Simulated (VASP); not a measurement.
Here is a VASP 6.6.1 calculation.

Contents of INCAR:

```
SYSTEM = MgSe
PREC = Accurate
ENCUT = 600
EDIFF = 1E-6
ISMEAR = 0
SIGMA = 0.02
LREAL = .False.
LASPH = .True.
NELM = 120
ALGO = Normal
ISIF = 2
LWAVE = .False.
LCHARG = .True.
GGA = CA
LELF = .True.
LVHAR = .True.
NBANDS = 11
GGA_COMPAT = .False.
```

Contents of KPOINTS:

```
regular mesh
0
Gamma
  8 8 8
  0 0 0
```

The input POSCAR:

```
MgSe
1.0
    0.0000000000      2.9357681400      2.9357681400
    2.9357681400      0.0000000000      2.9357681400
    2.9357681400      2.9357681400      0.0000000000
Mg Se
1 1
Direct
    0.0000000000      0.0000000000      0.0000000000
    0.2500000000      0.2500000000      0.2500000000
```

Potentials or basis: VASP PAW LDA potentials, release 64 (Mg, Se).

Run with:

```console
$ cat potpaw_LDA.64/Mg/POTCAR potpaw_LDA.64/Se/POTCAR > POTCAR
$ mpirun -np 1 vasp_std > vasp.out
```

(1) What does it give for the pressure?

(2) Estimate the band gap on the k mesh.

## Answers

(1) -0.2 GPa.

(2) 2.57 eV, direct.

Timing: the LDA single point behind this (2 atoms in its input) took 17 s of wall time on one MPI rank of Intel Xeon Platinum 8488C (Sapphire Rapids). The host was shared with other jobs, which can slow a run.
